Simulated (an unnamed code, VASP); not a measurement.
## Re in VASP and in the unnamed code

```
CELL_PARAMETERS angstrom
0.00000 1.95770 1.95770
1.95770 0.00000 1.95770
1.95770 1.95770 0.00000
ATOMIC_POSITIONS crystal
Re 0.00000 0.00000 0.00000
```

Alike in both runs: functional PBE; k mesh 17 × 17 × 17; occupations fermi-dirac, width 0.1 eV; no spin polarisation.

The unnamed code relaxed the structure, and its values are those at the end. VASP's run is a single point on that final structure, the one shown.

|  | VASP | unnamed code |
| --- | --- | --- |
| version | VASP 6.6.1 | unnamed code |
| potentials or method | VASP PAW PBE potentials, release 64 (Re) | PAW with the unnamed code's default frozen-core files, scalar-relativistic |
| plane-wave cutoff (eV) | 600 | 420 |
| valence electrons in the cell | 7 | 15 |

|  | VASP | unnamed code | unnamed code less VASP |
| --- | --- | --- | --- |
| pressure (GPa) | -0.5 | 0.0 | +0.45 |

VASP's potentials hold 7 valence electrons a cell and the unnamed code's 15, so a difference there can come from the potentials and not from the codes.

Spin-orbit coupling is off throughout.

Time and hardware:

- unnamed code: 7.2 s of wall time on 1 thread of an Arm Neoverse V1, started by `dft run input.yaml --threads 1 --pin off --max-ram 3584MiB --backend cpu --events-out ev --progress --plain --runs-dir out`.

Each run was timed once on a host shared with other jobs, which can slow it. The unnamed code's time covers its whole relaxation, of 4 steps. The unnamed code was a development build.
